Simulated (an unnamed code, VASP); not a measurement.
## In: VASP beside the unnamed code

```
In
1.0
     1.68633    0.97360    8.20746
    -1.68633    0.97360    8.20746
     0.00000   -1.94721    8.20746
In
3
Direct
  0.00000 0.00000 0.00000
  0.77801 0.77801 0.77801
  0.22199 0.22199 0.22199
```

Change from the starting cell: equal xx and yy strain of +1 %, crystal datasets.

Alike in both runs: task electric field gradients; functional PBE; k mesh 14 × 14 × 14; occupations fermi-dirac, width 0.05 eV; no spin polarisation.

```csv
,VASP,unnamed code
version,VASP 6.6.1,unnamed code
potentials or method,"VASP PAW PBE potentials, release 64 (In_d), cutoff 400 eV","all-electron PAW with datasets made for the crystal, scalar-relativistic"
```

|  | VASP | unnamed code | unnamed code less VASP |
| --- | --- | --- | --- |
| pressure (GPa) | 0.8 | 0.9 | +0.06 |
| traceless stress, the component that is largest in VASP (GPa) | 0.19 | 0.19 | -0.001 |
| rms of the force components (eV/Å) | 0.005 | 0.005 | +0.0002 |
| size of Vzz on the site where it differs most (V/Å²) | 7.0 | 7.3 | +0.30 |

Atom by atom the forces differ by 0.000 eV/Å (rms over components). The unnamed code ran all-electron here, and VASP with PAW potentials.

Cost of the runs:

- unnamed code: 64 s of wall time on 1 thread of an Intel Xeon Platinum 8375C (Ice Lake), started by `dft run input.yaml --threads 1 --pin off --max-ram 6144MiB --backend cpu --events-out ev --progress --plain --runs-dir out`.

Each time is that of a single run on a host shared with other jobs, which can slow it. A run may also have computed things that aren't shown. The unnamed code was a development build. These times show the scale of the cost.
